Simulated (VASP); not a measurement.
# Ni (Fm-3m) in VASP: notebook

The runs below take Ni through single point, with LDA.

Everything below comes from runs of VASP 6.6.1. Logs are shortened: lines on timing, memory, paths and dates and some standing lists are left out, and cuts for length are marked.

### Step 1. The cell of the first run

It takes space group Fm-3m (No. 225, cubic). Conventional cell: a = 3.545 Å, b = 3.545 Å, c = 3.545 Å, α = 90.00°, β = 90.00°, γ = 90.00°. Ni (site symmetry m-3m) has 12 Ni at 2.51 Å within 3.3 Å.

### Step 2. Single point, LDA

The input, INCAR:

```
PREC     = Accurate       # precision mode
ENCUT    = 520            # plane-wave cutoff, eV
EDIFF    = 1E-6           # SCF threshold, eV
ISMEAR   = -1             # smearing method
SIGMA    = 0.1            # smearing width, eV
LREAL    = F              # projectors in reciprocal space
LASPH    = T              # aspherical terms in the spheres
NELM     = 100            # most SCF steps
ALGO     = Normal         # electronic algorithm
ISIF     = 2              # what is computed and relaxed
LWAVE    = F              # write WAVECAR
LCHARG   = F              # write CHGCAR
ISYM     = 0            
NBANDS   = 17             # bands
```

The input, KPOINTS:

```
regular mesh
0
Gamma
  12 7 10
```

The input, POSCAR:

```
Ni
1.0
    0.0000000000     -1.7724000000     -1.7724000000
   -3.5448000000     -1.7724000000     -1.7724000000
    0.0000000000      1.7724000000     -1.7724000000
Ni
2
Direct
    0.0000000000      0.0000000000      0.0000000000
    0.0000000000      0.5000000000      0.5000000000
```

Potentials or basis: VASP PAW LDA potentials, release 64 (Ni).

On the command line:

```console
$ cat potpaw_LDA.64/Ni/POTCAR > POTCAR
$ mpirun -np 1 vasp_std > vasp.out
```

OUTCAR:

```text
PREC = Accurate
   ENCUT = 520
   EDIFF = 1E-6
   ISMEAR = -1
   LREAL = F
   LASPH = T
   NELM = 100
   ISIF = 2
   ISYM = 0

 ion  position               nearest neighbor table
   1  0.000  0.000  0.000-   2 2.51   2 2.51   2 2.51   2 2.51   2 2.51   2 2.51   2 2.51   2 2.51

   2  0.000  0.500  0.500-   1 2.51   1 2.51   1 2.51   1 2.51   1 2.51   1 2.51   1 2.51   1 2.51

IMPORTANT INFORMATION: All symmetrisations will be switched off!
NOSYMM: (Re-)initialisation of all symmetry stuff for point group C_1.

----------------------------------------------------------------------------------------

                                     Primitive cell

  volume of cell :      22.2713

  direct lattice vectors                    reciprocal lattice vectors
     0.000000000 -1.772400000 -1.772400000     0.282103363 -0.282103363 -0.282103363
    -3.544800000 -1.772400000 -1.772400000    -0.282103363  0.000000000  0.000000000
     0.000000000  1.772400000 -1.772400000     0.000000000  0.282103363 -0.282103363

  length of vectors
     2.506552118  4.341475620  2.506552118     0.488617357  0.282103363  0.398954401

  position of ions in fractional coordinates (direct lattice)
     0.000000000  0.000000000  0.000000000
     0.000000000  0.500000000  0.500000000

  ion indices of the primitive-cell ions
   primitive index   ion index
                 1           1
                 2           2

----------------------------------------------------------------------------------------

 KPOINTS: regular mesh

Automatic generation of k-mesh.
 Grid dimensions read from file:
 generate k-points for:   12    7   10

 Generating k-lattice:

  Cartesian coordinates                     Fractional coordinates (reciprocal lattice)
     0.023508614 -0.023508614 -0.023508614     0.083333333  0.000000000  0.000000000
    -0.040300480  0.000000000  0.000000000     0.000000000  0.142857143  0.000000000
     0.000000000  0.028210336 -0.028210336     0.000000000  0.000000000  0.100000000

  Length of vectors
     0.040718113  0.040300480  0.039895440

  Shift w.r.t. Gamma in fractional coordinates (k-lattice)
     0.000000000  0.000000000  0.000000000

 -----------------------------------------------------------------------------
|                                                                             |
|           W    W    AA    RRRRR   N    N  II  N    N   GGGG   !!!           |
|           W    W   A  A   R    R  NN   N  II  NN   N  G    G  !!!           |
|           W    W  A    A  R    R  N N  N  II  N N  N  G       !!!           |
|           W WW W  AAAAAA  RRRRR   N  N N  II  N  N N  G  GGG   !            |
|           WW  WW  A    A  R   R   N   NN  II  N   NN  G    G                |
|           W    W  A    A  R    R  N    N  II  N    N   GGGG   !!!           |
|                                                                             |
|     Your reciprocal lattice and k-lattice belong to different lattice       |
|     classes:                                                                |
|                                                                             |
|        The reciprocal lattice is simple tetragonal,                         |
|        whereas your k-lattice is simple monoclinic.                         |
|                                                                             |
|     Results are often still useful ...                                      |
|                                                                             |
 -----------------------------------------------------------------------------

 WARNING: IBZKPT: internal override: KBLOWUP is changed to .FALSE.
      ... skipping the blow-up phase ...

 Subroutine IBZKPT returns following result:
 ===========================================

 Found    422 irreducible k-points:

 Following reciprocal coordinates:
            Coordinates               Weight
  0.000000  0.000000  0.000000      1.000000
  0.083333  0.000000  0.000000      2.000000
  0.166667  0.000000  0.000000      2.000000
  0.250000  0.000000  0.000000      2.000000
  0.333333  0.000000  0.000000      2.000000
  0.416667  0.000000  0.000000      2.000000
[... 16 lines left out ...]
  0.250000  0.285714  0.000000      2.000000
  0.333333  0.285714  0.000000      2.000000
 [... further k-points ...]
   k-points           NKPTS =    422   k-points in BZ     NKDIM =    422   number of bands    NBANDS=     17
   number of dos      NEDOS =    301   number of ions     NIONS =      2
   total plane-waves  NPLWV =  12800
   dimension x,y,z NGX =    20 NGY =   32 NGZ =   20
   dimension x,y,z NGXF=    40 NGYF=   64 NGZF=   40
   ions per type =               2
   NGX,Y,Z   is equivalent  to a cutoff of  13.26, 12.25, 13.26 a.u.
   NGXF,Y,Z  is equivalent  to a cutoff of  26.53, 24.51, 26.53 a.u.
 SYSTEM =  unknown system
   PREC   = accura    normal or accurate (medium, high low for compatibility)
   ISTART =      0    job   : 0-new  1-cont  2-samecut
   ICHARG =      2    charge: 1-file 2-atom 10-const
   ISPIN  =      1    spin polarized calculation?
   LNONCOLLINEAR =      F non collinear calculations
   LSORBIT =      F    spin-orbit coupling
   LASPH  =      T    aspherical Exc in radial PAW
   ENCUT  =  520.0 eV  38.22 Ry    6.18 a.u.   4.66  8.07  4.66*2*pi/ulx,y,z
   NELM   =    100;   NELMIN=  2; NELMDL= -5     # of ELM steps
   EDIFF  = 0.1E-05   stopping-criterion for ELM
   LREAL  =      F    real-space projection
   EDIFFG = 0.1E-04   stopping-criterion for IOM
   NSW    =      0    number of steps for IOM
   IBRION =     -1    ionic relax: 0-MD 1-quasi-New 2-CG
   NFREE  =      0    steps in history (QN), initial steepest desc. (CG)
   ISIF   =      2    stress and relaxation
   ISYM   =      0    0-nonsym 1-usesym 2-fastsym
   POTIM  = 0.5000    time-step for ionic-motion
   TEBEG  =    0.0;   TEEND  =   0.0 temperature during run
   PSTRESS=    0.0 pullay stress
   NELECT =      20.0000    total number of electrons
   NUPDOWN=      -1.0000    fix difference up-down
   EMIN   =  10.00;   EMAX   =-10.00  energy-range for DOS
   EFERMI =   0.00;   METHOD = LEGACY
   ISMEAR =    -1;   SIGMA  =   0.10  broadening in eV -4-tet -1-fermi 0-gaus
   EFERMI_NEDOS =   21; number of points for ismear=-14 and -15
   IALGO  =     38    algorithm
   IMIX   =      4    mixing-type and parameters
     AMIX     =   0.40;   BMIX     =  1.00
     AMIX_MAG =   1.60;   BMIX_MAG =  1.00
  volume/ion in A,a.u.               =      11.14        75.15
  Fermi-wavevector in a.u.,A,eV,Ry     =   1.579440  2.984709 33.941505  2.494630
  Thomas-Fermi vector in A             =   2.679819
   LORBIT       =      0    0 simple, 1 ext, 2 COOP (PROOUT), +10 PAW based schemes
   GGA     = CA    functional components
   LHFCALC =     F    Hartree Fock is set to
   AEXX    =    0.0000 exact exchange contribution
   IVDW    =     0    specifies the selected vdW correction
   LEPSILON=     F    determine dielectric tensor
   LRPA    =     F    only Hartree local field effects (RPA)
 non-spin polarized calculation
  energy-cutoff  :      520.00
  volume of cell :       22.27
 maximum number of plane-waves:       616
   NGX =  9   NGY = 17   NGZ =  9

 number of electron      19.9999987 magnetization

 Free energy of the ion-electron system (eV)
  ---------------------------------------------------
  ext. energy  EPLUGINS =         0.00000000
  ---------------------------------------------------
  free energy    TOTEN  =       -13.01960348 eV

  energy without entropy =      -12.84165914  energy(sigma->0) =      -12.93063131

 E-fermi :   8.5697     XC(G=0): -13.4741

 val. band max:        8.5679122524   @ k =   0.0000   0.1429   0.0000
 cond. band min:       8.5701122955   @ k =   0.0000   0.1429   0.0000
 fundamental gap:      0.0022000431
 Fermi energy:         8.5696951442

 k-point     1 :       0.0000    0.0000    0.0000
  band No.  band energies     occupation
      1      -0.1055      2.00000
      2       4.4199      2.00000
      3       4.9648      2.00000
      4       6.7341      2.00000
      5       6.7351      2.00000
      6       6.7372      2.00000
[... 9 lines left out ...]
     16      28.3438      0.00000
     17      31.6064      0.00000

 k-point     2 :       0.0833    0.0000    0.0000
  band No.  band energies     occupation
      1       0.1608      2.00000
      2       4.5165      2.00000
      3       5.0496      2.00000
      4       6.6667      2.00000
      5       6.7928      2.00000
      6       6.7933      2.00000
[... 9 lines left out ...]
     16      29.1481      0.00000
     17      31.1328      0.00000

 k-point     3 :       0.1667    0.0000    0.0000
  band No.  band energies     occupation
      1       0.9333      2.00000
      2       4.7749      2.00000
      3       5.2810      2.00000
      4       6.5017      2.00000
      5       6.9102      2.00000
      6       6.9112      2.00000
[... 9 lines left out ...]
     16      27.1946      0.00000
     17      29.8074      0.00000

 k-point     4 :       0.2500    0.0000    0.0000
  band No.  band energies     occupation
      1       2.1045      2.00000
      2       4.9758      2.00000
      3       5.6460      2.00000
      4       6.3827      2.00000
      5       6.7194      2.00000
      6       6.9374      2.00000
[... 9 lines left out ...]
     16      26.5989      0.00000
     17      30.2973      0.00000
[... 343 lines left out ...]
      1       0.7691      2.00000
      2       4.7776      2.00000
      3       5.2336      2.00000
      4       6.5269      2.00000
      5       6.8955      2.00000
      6       6.8973      2.00000
[... 9 lines left out ...]
     16      28.0187      0.00000
     17      29.7441      0.00000

 k-point    23 :       0.2500    0.2857    0.0000
  band No.  band energies     occupation
      1       1.4456      2.00000
      2       5.1197      2.00000
      3       5.4044      2.00000
      4       6.3606      2.00000
      5       6.9512      2.00000
      6       6.9933      2.00000
[... 9 lines left out ...]
     16      26.8390      0.00000
     17      28.5190      0.00000

 k-point    24 :       0.3333    0.2857    0.0000
  band No.  band energies     occupation
      1       2.5274      2.00000
      2       5.4166      2.00000
      3       5.6310      2.00000
      4       6.1915      2.00000
      5       6.5325      2.00000
      6       6.8696      2.00000
[... 9 lines left out ...]
     16      26.2323      0.00000
     17      27.2337      0.00000

 [... further k-points ...]
[... 5 lines left out ...]
  --------------------------------------------------------------------------------------
  -------------------------------------------------------------------------------------
  Total       -2.8579073     -2.9096305     -2.9096271     -0.0038078      0.0010162     -0.0038041
  in kB     -205.5954540   -209.3163732   -209.3161338     -0.2739281      0.0731049     -0.2736643
  external PRESSURE =    -208.0759870 kB  Pullay stress =       0.0000000 kB

 VOLUME and BASIS-vectors are now :
 -----------------------------------------------------------------------------
  energy-cutoff  :      520.00
  volume of cell :       22.27
      direct lattice vectors                 reciprocal lattice vectors
     0.000000000 -1.772400000 -1.772400000     0.282103363 -0.282103363 -0.282103363
    -3.544800000 -1.772400000 -1.772400000    -0.282103363  0.000000000  0.000000000
     0.000000000  1.772400000 -1.772400000     0.000000000  0.282103363 -0.282103363

 POSITION                                       TOTAL-FORCE (eV/Angst)
 -----------------------------------------------------------------------------------
      0.00000      0.00000      0.00000         0.000001     -0.000001      0.000000
     -1.77240      0.00000     -1.77240        -0.000001      0.000001     -0.000000
 -----------------------------------------------------------------------------------
    total drift:                                0.000002      0.000002      0.000003

  FREE ENERGIE OF THE ION-ELECTRON SYSTEM (eV)
  ---------------------------------------------------
  free  energy   TOTEN  =       -13.0196034783 eV

  energy  without entropy=      -12.8416591429  energy(sigma->0) =      -12.93063131
```

It took 2.2 min on 1 thread of Intel Xeon Platinum 8488C (Sapphire Rapids), shared host; peak memory 0.23 GiB.

Results:

```
Free energy            : -13.0196 eV
Pressure               : -20.8 GPa
Band gap on the k mesh : zero (bands 10 and 11 overlap by 0.61 eV)
```

Levels at points of the mesh, in eV from the Fermi level:
```
           k point  band 8  band 9  band 10  band 11  band 12  band 13
(0.00, 0.00, 0.00)   -0.75   -0.04     0.13     0.13     2.59     9.34
(0.50, 0.00, 0.00)   -0.07   -0.04    -0.04    -0.04    -0.04     5.88
(0.00, 0.00, 0.50)   -1.18   -0.79    -0.79     1.39     1.39    11.60
(0.50, 0.00, 0.50)   -0.82    0.13     0.13     7.86     7.86     7.87
```

Caveat: the cell stands under tension; the run has no spin polarisation. Spin polarisation is off, so any magnetic state and its effect on volume and gap are missing.

### Step 3. Single point, LDA, collinear spin, ferromagnetic start

The input, INCAR:

```
SYSTEM = Ni
  PREC = Accurate
  ENCUT = 520
  EDIFF = 1E-6
  ISMEAR = -1
  SIGMA = 0.1
  LREAL = .FALSE.
  LASPH = .TRUE.
  NELM = 150
  ALGO = Normal
  ISIF = 2
  LWAVE = .FALSE.
  LCHARG = .TRUE.
  ISPIN = 2
  MAGMOM = 2 2
  LORBIT = 11
  LMAXMIX = 4
  LELF = .TRUE.
  LVHAR = .TRUE.
  ISYM = 0
  NBANDS = 21
```

The input, KPOINTS:

```
Automatic mesh
0
G
  12 7 10
  0 0 0
```

POSCAR is that of step 2.

Potentials or basis: VASP PAW LDA potentials, release 64 (Ni).

On the command line:

```console
$ cat potpaw_LDA.64/Ni/POTCAR > POTCAR
$ mpirun -np 1 vasp_std > vasp.out
```

OUTCAR:

```text
SYSTEM = Ni
   PREC = Accurate
   ENCUT = 520
   EDIFF = 1E-6
   ISMEAR = -1
   LREAL = .FALSE.
   LASPH = .TRUE.
   NELM = 150
   ISIF = 2
   ISPIN = 2
   LORBIT = 11
   ISYM = 0

 ion  position               nearest neighbor table
   1  0.000  0.000  0.000-   2 2.51   2 2.51   2 2.51   2 2.51   2 2.51   2 2.51   2 2.51   2 2.51

   2  0.000  0.500  0.500-   1 2.51   1 2.51   1 2.51   1 2.51   1 2.51   1 2.51   1 2.51   1 2.51

IMPORTANT INFORMATION: All symmetrisations will be switched off!
NOSYMM: (Re-)initialisation of all symmetry stuff for point group C_1.

----------------------------------------------------------------------------------------

                                     Primitive cell

  volume of cell :      22.2713

  direct lattice vectors                    reciprocal lattice vectors
     0.000000000 -1.772400000 -1.772400000     0.282103363 -0.282103363 -0.282103363
    -3.544800000 -1.772400000 -1.772400000    -0.282103363  0.000000000  0.000000000
     0.000000000  1.772400000 -1.772400000     0.000000000  0.282103363 -0.282103363

  length of vectors
     2.506552118  4.341475620  2.506552118     0.488617357  0.282103363  0.398954401

[... 741 lines left out ...]
      2       4.5881      1.00000
      3       5.2041      1.00000
      4       7.0173      1.00000
      5       7.0183      1.00000
      6       7.0201      1.00000
[... 565 lines left out ...]
     20      36.3203      0.00000
     21      37.1184      0.00000

 [... further k-points ...]
[... 5 lines left out ...]
  --------------------------------------------------------------------------------------
  -------------------------------------------------------------------------------------
  Total       -2.7838217     -2.7910946     -2.7910939      0.0010421     -0.0020315      0.0010439
  in kB     -200.2657949   -200.7890023   -200.7889524      0.0749672     -0.1461410      0.0750986
  external PRESSURE =    -200.6145832 kB  Pullay stress =       0.0000000 kB

 VOLUME and BASIS-vectors are now :
 -----------------------------------------------------------------------------
  energy-cutoff  :      520.00
  volume of cell :       22.27
      direct lattice vectors                 reciprocal lattice vectors
     0.000000000 -1.772400000 -1.772400000     0.282103363 -0.282103363 -0.282103363
    -3.544800000 -1.772400000 -1.772400000    -0.282103363  0.000000000  0.000000000
     0.000000000  1.772400000 -1.772400000     0.000000000  0.282103363 -0.282103363

 POSITION                                       TOTAL-FORCE (eV/Angst)
 -----------------------------------------------------------------------------------
      0.00000      0.00000      0.00000        -0.000000     -0.000000     -0.000000
     -1.77240      0.00000     -1.77240         0.000000      0.000000      0.000000
 -----------------------------------------------------------------------------------
    total drift:                                0.000000      0.000000     -0.000001

  FREE ENERGIE OF THE ION-ELECTRON SYSTEM (eV)
  ---------------------------------------------------
  free  energy   TOTEN  =       -13.0610072632 eV

  energy  without entropy=      -12.9417310869  energy(sigma->0) =      -13.00136918

 total charge

# of ion       s       p       d       tot
------------------------------------------
    1        0.490   0.475   8.316   9.281
    2        0.490   0.475   8.316   9.281
--------------------------------------------------
tot          0.979   0.951  16.631  18.561

 magnetization (x)

# of ion       s       p       d       tot
------------------------------------------
    1       -0.005  -0.017   0.616   0.594
    2       -0.005  -0.017   0.616   0.594
--------------------------------------------------
tot         -0.009  -0.034   1.232   1.188
```

stdout:

```text
POSCAR found type information on POSCAR Ni
 POSCAR found :  1 types and       2 ions
 scaLAPACK will be used
 LDA part: xc-table for (Slater(with rela. corr.)+CA(PZ))
 , standard interpolation
 -----------------------------------------------------------------------------
|                                                                             |
|           W    W    AA    RRRRR   N    N  II  N    N   GGGG   !!!           |
|           W    W   A  A   R    R  NN   N  II  NN   N  G    G  !!!           |
|           W    W  A    A  R    R  N N  N  II  N N  N  G       !!!           |
|           W WW W  AAAAAA  RRRRR   N  N N  II  N  N N  G  GGG   !            |
|           WW  WW  A    A  R   R   N   NN  II  N   NN  G    G                |
|           W    W  A    A  R    R  N    N  II  N    N   GGGG   !!!           |
|                                                                             |
|     Your reciprocal lattice and k-lattice belong to different lattice       |
|     classes:                                                                |
|                                                                             |
|        The reciprocal lattice is simple tetragonal,                         |
|        whereas your k-lattice is simple monoclinic.                         |
|                                                                             |
|     Results are often still useful ...                                      |
|                                                                             |
 -----------------------------------------------------------------------------

 POSCAR, INCAR and KPOINTS ok, starting setup
 FFT: planning ... GRIDC
 FFT: planning ... GRID_SOFT
 FFT: planning ... GRID
 WAVECAR not read
 entering main loop
```

Wall time 4.1 min (1 thread of Intel Xeon Platinum 8488C (Sapphire Rapids), shared host); peak memory 0.35 GiB.

What came out:

```
Free energy                                           : -13.0610 eV
Pressure                                              : -20.1 GPa
Net moment                                            : 1.18 μB per cell
Site moments                                          : Ni +0.59 μB
Valence electrons inside the program's atomic spheres : Ni 9.28
```

Caveat: the cell stands under tension.
